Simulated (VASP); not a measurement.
# Na32H31 (a cell with a defect) in VASP: notebook

Na32H31 (a cell with a defect) is run at these levels: PBEsol; tasks: relaxation of the atoms.

Program: VASP 6.6.1. These are calculated values, not measurements. Logs are shortened: lines on timing, memory, paths and dates and some standing lists are left out, and cuts for length are marked.

## Step 1: The cell of the first run

The cell holds a defect, 63 atoms: a = 9.586 Å, b = 9.586 Å, c = 9.586 Å, α = 90.00°, β = 90.00°, γ = 90.00°.

## Step 2: Relaxation of the atoms, PBEsol, collinear spin

INCAR reads:

```
SYSTEM = Na32H31
PREC = Accurate
ENCUT = 450
EDIFF = 1E-7
ISMEAR = -1
SIGMA = 0.05
LREAL = Auto
LASPH = .TRUE.
NELM = 200
ALGO = Normal
ISIF = 2
LWAVE = .FALSE.
LCHARG = .FALSE.
ISPIN = 2
MAGMOM = 0 0 0 0 0 0 0 0 0 0 0 0 0 0 0 0 0 0 0 0 0 0 0 0 0 0 0 0 0 0 0 0 0 0 0.167 0 0 0 0.167 0 0.167 0 0.167 0 0 0 0 0 0 0.167 0.167 0 0 0 0 0 0 0 0 0 0 0 0
LORBIT = 11
GGA = PS
IBRION = 2
NSW = 100
EDIFFG = -0.03
ISYM = -1
GGA_COMPAT = .FALSE.
NELMIN = 4
KPAR = 1
```

KPOINTS reads:

```
explicit points
1
Reciprocal
  0.25000000   0.25000000   0.25000000 1
```

POSCAR reads:

```
Na32H31
1.0
    9.5855340000      0.0000000000      0.0000000000
    0.0000000000      9.5855340000      0.0000000000
    0.0000000000      0.0000000000      9.5855340000
H Na
31 32
Direct
    0.2506940000      0.0010860000      0.9976480000
    0.2492500000      0.9976450000      0.4982230000
    0.2483960000      0.5025090000      0.0043120000
    0.7498930000      0.9971450000      0.0030710000
    0.7483530000      0.0019280000      0.4993420000
    0.7516300000      0.4995070000      0.0006510000
    0.7498360000      0.4984310000      0.4998500000
    0.9977640000      0.2493580000      0.9997680000
    0.0029810000      0.2500740000      0.4977860000
    0.9997670000      0.7494150000      0.9962150000
    0.0050860000      0.7501460000      0.5011560000
    0.4991480000      0.2503830000      0.9954880000
    0.4991240000      0.2486950000      0.5028610000
    0.4970760000      0.7517610000      0.9978460000
    0.4985550000      0.7466190000      0.4997770000
    0.9998870000      0.9991790000      0.2489510000
    0.0000520000      0.0016760000      0.7511810000
    0.0018660000      0.5010760000      0.2497570000
    0.9997820000      0.5001620000      0.7480250000
    0.5004740000      0.9973080000      0.2474910000
    0.5012370000      0.9972440000      0.7524270000
    0.4997170000      0.4965410000      0.2504860000
    0.4986420000      0.5018450000      0.7483250000
    0.2501430000      0.2533950000      0.2522230000
    0.2520770000      0.2513260000      0.7500160000
    0.2487650000      0.7486030000      0.2541780000
    0.2477070000      0.7465390000      0.7464400000
    0.7526920000      0.2538950000      0.2501010000
    0.7461720000      0.2503810000      0.7532790000
    0.7510340000      0.7532550000      0.2494710000
    0.7537060000      0.7537740000      0.7550260000
    0.9980810000      0.9993470000      0.9966280000
    0.0029520000      0.0002090000      0.4978160000
    0.0002090000      0.4987330000      0.0001550000
    0.9997130000      0.4996140000      0.5009380000
    0.5020700000      0.0002450000      0.9999590000
    0.4988400000      0.9999520000      0.4956020000
    0.4982570000      0.5005310000      0.0008750000
    0.4967940000      0.4964330000      0.4982260000
    0.2473920000      0.2529440000      0.9995360000
    0.2488180000      0.2510780000      0.4999220000
    0.2504650000      0.7529140000      0.9972360000
    0.2496320000      0.7502820000      0.4986110000
    0.7501770000      0.2488210000      0.9966840000
    0.7503950000      0.2489290000      0.5045230000
    0.7465620000      0.7505350000      0.0016330000
    0.7509250000      0.7494090000      0.4983540000
    0.2465740000      0.0012470000      0.2496460000
    0.2457690000      0.9985680000      0.7514980000
    0.2503460000      0.5039220000      0.2497670000
    0.2457260000      0.5026030000      0.7480940000
    0.7507490000      0.0000250000      0.2536990000
    0.7505460000      0.0005660000      0.7468540000
    0.7494120000      0.4998890000      0.2488870000
    0.7527240000      0.5055290000      0.7493020000
    0.9995450000      0.2487850000      0.2497940000
    0.9990750000      0.2505380000      0.7502490000
    0.0019900000      0.7499500000      0.2509870000
    0.0006710000      0.7529560000      0.7479320000
    0.4979490000      0.2483830000      0.2530780000
    0.4996770000      0.2518800000      0.7458960000
    0.5004540000      0.7454270000      0.2527120000
    0.5020320000      0.7480520000      0.7506100000
```

Potentials or basis: VASP PAW PBE potentials, release 64 (H, Na_pv).

Command:

```bash
$ cat potpaw_PBE.64/H/POTCAR potpaw_PBE.64/Na_pv/POTCAR > POTCAR
$ mpirun -np 4 vasp_std > vasp.out
```

OUTCAR:

```text
SYSTEM = Na32H31
   PREC = Accurate
   ENCUT = 450
   EDIFF = 1E-7
   ISMEAR = -1
   LREAL = Auto
   LASPH = .TRUE.
   NELM = 200
   ISIF = 2
   ISPIN = 2
   LORBIT = 11
   GGA = PS
   IBRION = 2
   NSW = 100
   EDIFFG = -0.03
   ISYM = -1
   NELMIN = 4

 ion  position               nearest neighbor table
   1  0.251  0.001  0.998-
   2  0.249  0.998  0.498-
   3  0.248  0.503  0.004-
   4  0.750  0.997  0.003-
   5  0.748  0.002  0.499-
   6  0.752  0.500  0.001-
[... 55 lines left out ...]
  62  0.500  0.745  0.253-
  63  0.502  0.748  0.751-

IMPORTANT INFORMATION: All symmetrisations will be switched off!
NOSYMM: (Re-)initialisation of all symmetry stuff for point group C_1.

----------------------------------------------------------------------------------------

                                     Primitive cell

  volume of cell :     880.7425

  direct lattice vectors                    reciprocal lattice vectors
     9.585534000  0.000000000  0.000000000     0.104323870  0.000000000  0.000000000
     0.000000000  9.585534000  0.000000000     0.000000000  0.104323870  0.000000000
     0.000000000  0.000000000  9.585534000     0.000000000  0.000000000  0.104323870

  length of vectors
     9.585534000  9.585534000  9.585534000     0.104323870  0.104323870  0.104323870

  position of ions in fractional coordinates (direct lattice)
     0.250694000  0.001086000  0.997648000
     0.249250000  0.997645000  0.498223000
     0.248396000  0.502509000  0.004312000
     0.749893000  0.997145000  0.003071000
     0.748353000  0.001928000  0.499342000
     0.751630000  0.499507000  0.000651000
[... 55 lines left out ...]
     0.500454000  0.745427000  0.252712000
     0.502032000  0.748052000  0.750610000

  ion indices of the primitive-cell ions
   primitive index   ion index
                 1           1
                 2           2
                 3           3
                 4           4
                 5           5
                 6           6
[... 55 lines left out ...]
                62          62
                63          63

----------------------------------------------------------------------------------------

 KPOINTS: explicit points

Read explicit list of k-points.

 Found      1 k-points:

 Following reciprocal coordinates:
            Coordinates               Weight
  0.250000  0.250000  0.250000      1.000000
   k-points           NKPTS =      1   k-points in BZ     NKDIM =      1   number of bands    NBANDS=    160
   number of dos      NEDOS =    301   number of ions     NIONS =     63
   total plane-waves  NPLWV = 343000
   dimension x,y,z NGX =    70 NGY =   70 NGZ =   70
   dimension x,y,z NGXF=   140 NGYF=  140 NGZF=  140
   ions per type =              31  32
   NGX,Y,Z   is equivalent  to a cutoff of  12.14, 12.14, 12.14 a.u.
   NGXF,Y,Z  is equivalent  to a cutoff of  24.28, 24.28, 24.28 a.u.
 SYSTEM =  Na32H31
   PREC   = accura    normal or accurate (medium, high low for compatibility)
   ISTART =      0    job   : 0-new  1-cont  2-samecut
   ICHARG =      2    charge: 1-file 2-atom 10-const
   ISPIN  =      2    spin polarized calculation?
   LNONCOLLINEAR =      F non collinear calculations
   LSORBIT =      F    spin-orbit coupling
   LASPH  =      T    aspherical Exc in radial PAW
   ENCUT  =  450.0 eV  33.07 Ry    5.75 a.u.  16.58 16.58 16.58*2*pi/ulx,y,z
   NELM   =    200;   NELMIN=  4; NELMDL= -5     # of ELM steps
   EDIFF  = 0.1E-06   stopping-criterion for ELM
   LREAL  =      T    real-space projection
   EDIFFG = -.3E-01   stopping-criterion for IOM
   NSW    =    100    number of steps for IOM
   IBRION =      2    ionic relax: 0-MD 1-quasi-New 2-CG
   NFREE  =      1    steps in history (QN), initial steepest desc. (CG)
   ISIF   =      2    stress and relaxation
   ISYM   =     -1    0-nonsym 1-usesym 2-fastsym
   POTIM  = 0.5000    time-step for ionic-motion
   TEBEG  =    0.0;   TEEND  =   0.0 temperature during run
   PSTRESS=    0.0 pullay stress
   NELECT =     255.0000    total number of electrons
[... 32 lines left out ...]
  ---------------------------------------------------
  ext. energy  EPLUGINS =         0.00000000
  ---------------------------------------------------
  free energy    TOTEN  =      -158.21371967 eV

  energy without entropy =     -158.21369654  energy(sigma->0) =     -158.21370811

------------------------ aborting loop because EDIFF is reached ----------------------------------------

  FORCE on cell =-STRESS in cart. coord.  units (eV):
  Direction    XX          YY          ZZ          XY          YZ          ZX
  --------------------------------------------------------------------------------------
  -------------------------------------------------------------------------------------
  Total       -0.3718117     -0.4074799     -0.3221454     -0.1649942     -0.1662769     -0.1660263
  in kB       -0.6763706     -0.7412553     -0.5860215     -0.3001445     -0.3024778     -0.3020220
  external PRESSURE =      -0.6678825 kB  Pullay stress =       0.0000000 kB
[... 567 lines left out ...]
  energy  without entropy=     -158.3203768140  energy(sigma->0) =     -158.32039228

--------------------------------------- Ionic step        7  -------------------------------------------

 number of electron     255.0000066 magnetization       0.9999464

 Free energy of the ion-electron system (eV)
  ---------------------------------------------------
  ext. energy  EPLUGINS =         0.00000000
  ---------------------------------------------------
  free energy    TOTEN  =      -158.33027245 eV

  energy without entropy =     -158.33024157  energy(sigma->0) =     -158.33025701

 E-fermi :   1.7597     XC(G=0):  -7.9497

 val. band max:        1.2332902885   @ k =   0.2500   0.2500   0.2500
 cond. band min:       2.2860372874   @ k =   0.2500   0.2500   0.2500
 fundamental gap:      1.0527469989
 Fermi energy:         1.7596637272

 spin component 1

 k-point     1 :       0.2500    0.2500    0.2500
  band No.  band energies     occupation
      1     -23.1106      1.00000
      2     -23.0959      1.00000
      3     -23.0950      1.00000
      4     -23.0939      1.00000
      5     -23.0872      1.00000
      6     -23.0869      1.00000
[... 131 lines left out ...]
    138       3.8612      0.00000
    139       4.1182      0.00000
 Fermi energy:         1.7596637272

 spin component 2

 k-point     1 :       0.2500    0.2500    0.2500
  band No.  band energies     occupation
      1     -23.0874      1.00000
      2     -23.0822      1.00000
      3     -23.0813      1.00000
      4     -23.0797      1.00000
      5     -23.0773      1.00000
      6     -23.0770      1.00000
[... 131 lines left out ...]
    138       3.9405      0.00000
    139       4.1369      0.00000
 [bands above 139 left out]

------------------------ aborting loop because EDIFF is reached ----------------------------------------

  FORCE on cell =-STRESS in cart. coord.  units (eV):
  Direction    XX          YY          ZZ          XY          YZ          ZX
  --------------------------------------------------------------------------------------
  -------------------------------------------------------------------------------------
  Total       -0.3108148     -0.3177368     -0.3199438     -0.1496062     -0.1459730     -0.1449656
  in kB       -0.5654099     -0.5780018     -0.5820166     -0.2721519     -0.2655427     -0.2637101
  external PRESSURE =      -0.5751427 kB  Pullay stress =       0.0000000 kB
[... 78 lines left out ...]
  FREE ENERGIE OF THE ION-ELECTRON SYSTEM (eV)
  ---------------------------------------------------
  free  energy   TOTEN  =      -158.3302724480 eV

  energy  without entropy=     -158.3302415662  energy(sigma->0) =     -158.33025701

 reached required accuracy - stopping structural energy minimisation

 total charge

# of ion       s       p       d       tot
------------------------------------------
    1        0.505   0.001   0.000   0.506
    2        0.506   0.001   0.000   0.506
    3        0.506   0.001   0.000   0.506
    4        0.504   0.001   0.000   0.504
    5        0.505   0.001   0.000   0.506
    6        0.505   0.001   0.000   0.506
[... 55 lines left out ...]
   62        0.063   5.992   0.000   6.055
   63        0.063   5.992   0.000   6.055
--------------------------------------------------
tot         17.681 191.769   0.000 209.450

 magnetization (x)

# of ion       s       p       d       tot
------------------------------------------
    1       -0.000   0.000   0.000  -0.000
    2        0.000  -0.000   0.000   0.000
    3        0.000  -0.000   0.000   0.000
    4        0.000   0.000   0.000   0.000
    5       -0.000   0.000   0.000  -0.000
    6       -0.000   0.000   0.000  -0.000
[... 55 lines left out ...]
   62        0.001  -0.000   0.000   0.001
   63        0.000   0.000   0.000   0.000
--------------------------------------------------
tot          0.097   0.049   0.000   0.146
```

Wall time 20 min (4 MPI ranks of Intel Xeon Platinum 8488C (Sapphire Rapids), shared host); peak memory 0.39 GiB.

What came out:

| Item | Value |
| --- | --- |
| Free energy | -158.3303 eV |
| Energy gained by relaxing | 1.9 meV/atom |
| Ionic steps | 7 |
| Pressure after relaxing | -0.1 GPa |
| Largest force after relaxing | 0.022 eV/Å |
| Band gap on the k mesh | 1.05 eV |
| Net moment | 1.00 μB per cell |
| Valence electrons inside the program's atomic spheres | H 0.51, 0.50 (each value once); Na 6.06, 6.05 (each value once) |

Forces on the atoms (eV/Å):
```
H    0.006 -0.006  0.000
H   -0.007 -0.008  0.000
H    0.004 -0.009  0.006
H    0.001 -0.004 -0.009
H   -0.001  0.000  0.000
H    0.004 -0.006  0.000
H   -0.001 -0.006 -0.002
H   -0.003  0.004  0.001
H   -0.008 -0.002 -0.006
H   -0.012  0.005  0.001
H   -0.001  0.007  0.000
H    0.003 -0.004  0.001
H    0.011  0.009  0.001
H    0.009  0.013 -0.004
H   -0.003  0.017 -0.005
H   -0.005  0.004  0.007
H   -0.001 -0.012  0.008
H   -0.004 -0.006 -0.008
H   -0.004  0.008  0.008
H    0.007 -0.001  0.002
H    0.005  0.012  0.007
H    0.001  0.009 -0.001
H    0.006 -0.012  0.004
H   -0.001 -0.008 -0.006
H    0.004 -0.013  0.003
H   -0.001 -0.001 -0.003
H    0.000  0.006  0.009
H    0.004  0.002 -0.001
H   -0.001 -0.005  0.000
H   -0.006  0.012 -0.008
H   -0.006 -0.005  0.003
Na  -0.004 -0.004 -0.005
Na   0.007  0.011 -0.003
Na   0.010  0.000  0.007
Na  -0.003 -0.008  0.009
Na   0.017  0.011 -0.002
Na   0.003  0.005 -0.007
Na  -0.002 -0.005  0.006
Na  -0.004  0.017 -0.002
Na   0.010  0.004 -0.006
Na  -0.001  0.006 -0.002
Na  -0.010 -0.007  0.000
Na   0.004  0.005 -0.010
Na  -0.007 -0.014  0.004
Na   0.003 -0.003 -0.009
Na   0.003  0.011 -0.015
Na  -0.016 -0.009  0.003
Na  -0.001  0.000  0.020
Na  -0.015 -0.001  0.004
Na   0.004  0.003 -0.011
Na   0.008 -0.010 -0.007
Na  -0.008 -0.003 -0.021
Na  -0.002  0.001  0.020
Na  -0.003  0.003 -0.001
Na  -0.003 -0.003 -0.011
Na  -0.007 -0.004  0.010
Na   0.004  0.001 -0.006
Na   0.003 -0.002 -0.005
Na   0.000  0.000  0.014
Na  -0.002 -0.001 -0.009
Na   0.003 -0.001  0.010
Na   0.004  0.000  0.011
Na   0.005 -0.001  0.005
```

Step by step:
```csv
step,energy change (eV),largest force (eV/Å),pressure (GPa)
1,0.0000,0.2229,-0.07
2,-0.0261,0.1933,-0.07
3,-0.0802,0.1057,-0.07
4,-0.0781,0.1388,-0.05
5,-0.0975,0.0760,-0.06
6,-0.1067,0.0565,-0.06
7,-0.1166,0.0223,-0.06
```

Final structure:
```
CELL_PARAMETERS angstrom
9.58553 0.00000 0.00000
0.00000 9.58553 0.00000
0.00000 0.00000 9.58553
ATOMIC_POSITIONS crystal
H 0.24933 0.00068 0.99940
H 0.25030 0.00021 0.49962
H 0.24921 0.50095 0.99962
H 0.74951 0.00034 0.00051
H 0.74996 0.00007 0.49982
H 0.74953 0.50070 0.00000
H 0.75005 0.50019 0.50024
H 0.99967 0.25038 0.99979
H 0.99920 0.24916 0.50012
H 0.00048 0.75013 0.99953
H 0.99926 0.75076 0.49967
H 0.49925 0.25033 0.99956
H 0.50008 0.24822 0.49998
H 0.49912 0.74928 0.00006
H 0.50127 0.74967 0.49972
H 0.00029 0.99996 0.24937
H 0.99992 0.00114 0.74909
H 0.99903 0.50071 0.24920
H 0.99892 0.49999 0.75013
H 0.49938 0.99978 0.24965
H 0.49942 0.99912 0.74933
H 0.50064 0.49914 0.24908
H 0.50039 0.50064 0.75056
H 0.24992 0.24965 0.24902
H 0.24951 0.25030 0.75049
H 0.25003 0.75111 0.24915
H 0.24950 0.75116 0.75001
H 0.74974 0.25009 0.25024
H 0.74947 0.25062 0.74997
H 0.75031 0.74934 0.25050
H 0.75043 0.75072 0.74979
Na 0.99921 0.00034 0.99965
Na 0.99866 0.99988 0.49977
Na 0.99806 0.50071 0.99949
Na 0.99381 0.50027 0.49939
Na 0.49951 0.99966 0.99982
Na 0.50089 0.99919 0.49978
Na 0.50080 0.50010 0.99953
Na 0.50633 0.49896 0.50000
Na 0.24919 0.24912 0.99990
Na 0.24960 0.24350 0.49990
Na 0.24995 0.75191 0.99962
Na 0.25000 0.75604 0.50004
Na 0.74959 0.25042 0.99976
Na 0.74992 0.24889 0.50065
Na 0.74967 0.75038 0.00089
Na 0.75064 0.75151 0.49963
Na 0.24994 0.00017 0.24736
Na 0.25034 0.00049 0.75081
Na 0.24970 0.50011 0.24405
Na 0.24912 0.50089 0.75623
Na 0.75016 0.00042 0.25062
Na 0.74971 0.00018 0.74941
Na 0.74993 0.49977 0.24883
Na 0.74992 0.50081 0.75178
Na 0.00059 0.25084 0.24983
Na 0.99996 0.25073 0.74951
Na 0.00050 0.74982 0.25018
Na 0.00029 0.75021 0.74874
Na 0.49935 0.25015 0.25055
Na 0.49890 0.25071 0.74914
Na 0.49932 0.74912 0.25007
Na 0.49936 0.74938 0.74888
```

Levels at points of the mesh, in eV from the valence-band top:
Spin up:
| k point | band 126 | band 127 | band 128 | band 129 | band 130 | band 131 |
| --- | --- | --- | --- | --- | --- | --- |
| (0.25, 0.25, 0.25) | -2.46 | -2.46 | 0.00 | 1.73 | 1.73 | 1.76 |
Spin down:
```tsv
k point	band 123	band 124	band 125	band 126	band 127	band 128	band 129	band 130	band 131	band 132
(0.25, 0.25, 0.25)	-2.48	-2.48	-2.45	-2.45	-2.45	1.05	1.79	1.79	1.81	2.53
```

Caveat: the PAW data sets were made with another functional, which shifts forces and pressure a little.

## Step 3: Relaxation of the atoms, PBEsol

INCAR reads:

```
PREC = Accurate
ENCUT = 520
EDIFF = 1E-6
ISMEAR = -1
SIGMA = 0.05
LREAL = Auto
LASPH = True
NELM = 80
ALGO = Normal
ISIF = 2
LWAVE = False
LCHARG = False
GGA = PS
IBRION = 2
NSW = 100
EDIFFG = -0.03
NELECT = 254.0
ISYM = 0
NCORE = 2
```

KPOINTS reads:

```
Automatic mesh
0
Gamma
  1 1 1
  0.25 0.25 0.25
```

POSCAR is that of step 2.

Potentials or basis: VASP PAW PBE potentials, release 64 (H, Na_pv).

Command:

```bash
$ cat potpaw_PBE.64/H/POTCAR potpaw_PBE.64/Na_pv/POTCAR > POTCAR
$ mpirun -np 4 vasp_std > vasp.out
```

It took 18 min on 4 MPI ranks of AMD EPYC 7R13 (Zen 3), shared host; peak memory 0.38 GiB.

The run converged. Its results:

- Free energy: -159.7052 eV
- Energy gained by relaxing: 10.1 meV/atom
- Ionic steps: 8
- Largest force after relaxing: 0.027 eV/Å

Forces in eV/Å, atoms in the order of the input:
```
H    0.004 -0.004  0.002
H   -0.002 -0.010  0.003
H    0.004 -0.008  0.020
H    0.000  0.001 -0.009
H    0.001 -0.003  0.001
H    0.000 -0.003 -0.001
H    0.006 -0.002 -0.002
H    0.005  0.008  0.001
H   -0.005 -0.001 -0.001
H   -0.003 -0.001  0.004
H   -0.003  0.003 -0.002
H   -0.002  0.003  0.003
H    0.007  0.009 -0.004
H    0.003  0.001 -0.002
H   -0.002  0.013 -0.001
H    0.001  0.004  0.009
H    0.003 -0.008 -0.001
H   -0.002 -0.005 -0.004
H    0.001  0.006  0.007
H   -0.001  0.003  0.008
H   -0.004  0.010 -0.003
H    0.001  0.009  0.000
H    0.006 -0.009  0.004
H   -0.001 -0.010 -0.007
H    0.000 -0.011  0.001
H    0.000  0.000 -0.008
H    0.004  0.005  0.009
H   -0.001  0.002  0.002
H    0.002  0.001 -0.009
H   -0.005 -0.001  0.000
H   -0.008 -0.013 -0.008
Na  -0.008  0.002  0.002
Na   0.004  0.003  0.000
Na   0.009  0.000  0.001
Na  -0.003 -0.001  0.005
Na   0.015  0.003  0.000
Na   0.000  0.005  0.000
Na  -0.002  0.001  0.003
Na  -0.008  0.012  0.001
Na   0.005  0.002  0.001
Na   0.000  0.009 -0.005
Na  -0.004 -0.011  0.004
Na  -0.002  0.007 -0.004
Na   0.000 -0.017  0.005
Na  -0.001  0.003 -0.009
Na   0.003  0.015 -0.010
Na  -0.006 -0.008  0.001
Na   0.002 -0.001  0.017
Na  -0.005 -0.001 -0.005
Na   0.000 -0.005 -0.017
Na   0.006 -0.005 -0.016
Na  -0.005 -0.003 -0.026
Na   0.000  0.001  0.023
Na  -0.002  0.003  0.004
Na  -0.005 -0.009 -0.010
Na   0.000  0.003  0.008
Na   0.006  0.004 -0.006
Na   0.002 -0.004  0.004
Na   0.002 -0.008  0.004
Na  -0.005  0.005  0.000
Na   0.000  0.003  0.004
Na  -0.003  0.001  0.006
Na  -0.006 -0.001  0.000
```

Step by step:
| step | energy change (eV) | largest force (eV/Å) | pressure (GPa) |
| --- | --- | --- | --- |
| 1 | 0.0000 | 0.7583 | -0.57 |
| 2 | -0.2045 | 0.6287 | -0.56 |
| 3 | -0.5648 | 0.2313 | -0.49 |
| 4 | -0.6009 | 0.0923 | -0.45 |
| 5 | -0.6132 | 0.0733 | -0.46 |
| 6 | -0.6306 | 0.0426 | -0.44 |
| 7 | -0.6311 | 0.0504 | -0.44 |
| 8 | -0.6344 | 0.0271 | -0.44 |

Levels at points of the mesh, in eV from the Fermi level:
| k point | band 124 | band 125 | band 126 | band 127 | band 128 | band 129 | band 130 | band 131 |
| --- | --- | --- | --- | --- | --- | --- | --- | --- |
| (0.25, 0.25, 0.25) | -1.34 | -1.30 | -1.30 | -1.29 | 1.69 | 2.91 | 2.91 | 2.96 |

Caveat: the cell carries a net charge on a neutralising background, which shifts energy and pressure; the cell is charged against a uniform background, so pressure and absolute levels hang on convention; the PAW data sets were made with another functional, which shifts forces and pressure a little.
